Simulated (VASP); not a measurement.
The system is C.

```
C
1.0
     2.50984    0.00000    0.00000
    -1.25492    2.17359    0.00000
     0.00000    0.00000    8.28025
C
8
Direct
  0.00000 0.00000 0.00081
  0.33333 0.66667 0.24925
  0.00000 0.00000 0.50081
  0.66667 0.33333 0.74925
  0.00000 0.00000 0.18669
  0.33333 0.66667 0.43825
  0.00000 0.00000 0.68669
  0.66667 0.33333 0.93825
```

Program: VASP 6.6.1. Alike in all runs: task single point; no spin polarisation; cell as given; k mesh 12 × 12 × 4; cutoff (eV) 520.

Q: Order these runs on this cell by their pressure, lowest first.
A. level PBE; potentials or basis VASP PAW PBE potentials, release 64 (C); smearing fermi-dirac 0.02 eV
B. level LDA; potentials or basis VASP PAW LDA potentials, release 64 (C); smearing gaussian 0.01 eV
C. level r2SCAN; potentials or basis VASP PAW PBE potentials, release 64 (C); smearing gaussian 0.01 eV

A: B (-9.2 GPa), C (1.1 GPa), A (4.9 GPa).

Caveats: the PAW data sets were made with another functional, which shifts forces and pressure a little (at least some runs); the cell stands under pressure (at least some runs); the cell stands under tension (at least some runs).

Wall times with 8 atoms in the input: LDA single point, 42 s; PBE single point, 47 s; r2SCAN single point, 2.8 min. They ran on one MPI rank of Intel Xeon Platinum 8259CL (Skylake/Cascade Lake). Launch command: `mpirun -np 1 vasp_std > vasp.out`. The times give a sense of scale, and aren't a controlled comparison. The hosts were shared with other jobs, which can slow a run.
